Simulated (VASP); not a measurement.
A run of VASP 6.6.1 is set up as follows.

File INCAR:

```
ALGO = Normal ; EDIFF = 1E-6
ENCUT = 600 ; GGA = PE
GGA_COMPAT = F ; ISIF = 2
ISMEAR = 0 ; LASPH = T
LCHARG = F ; LREAL = F
LWAVE = F ; NBANDS = 28
NELM = 120 ; PREC = Accurate
SIGMA = 0.15
```

KPOINTS

```
k-points
0
Gamma
  2 2 4
```

POSCAR

```
MgSn2N2
1.0
    4.9711586071      0.0000000023      0.0000000000
   -2.4855793056      4.3051496389      0.0000000000
    0.0000000000      0.0000000000      4.1946271076
Mg Sn N
1 2 2
Direct
    0.0000000000      0.0000000000      0.4664667740
    0.3333333333      0.6666666667     -0.0335851705
    0.6666666667      0.3333333333     -0.0335851705
    0.3333333333      0.6666666667      0.4664109885
    0.6666666667      0.3333333333      0.4664109885
```

Potentials or basis: VASP PAW PBE potentials, release 64 (Mg, Sn_d, N).

Command:

```bash
$ cat potpaw_PBE.64/Mg/POTCAR potpaw_PBE.64/Sn_d/POTCAR potpaw_PBE.64/N/POTCAR > POTCAR
$ mpirun -np 1 vasp_std > vasp.out
```

(1) What does it give for the pressure?

(2) Estimate the band gap on the k mesh.

Answers

(1) 0.0 GPa.

(2) zero (bands 20 and 21 overlap by 0.52 eV).

Caveat: the k points lie up to 0.73 Å⁻¹ apart, too coarse for converged energies and pressures of a metal; spin-orbit coupling is left out, which moves the levels of the heavy elements.

Run time: the PBE single point behind this (5 atoms in its input) took 27 s (wall time) on one MPI rank of Intel Xeon 8481C. The host was shared, so the time is rough.
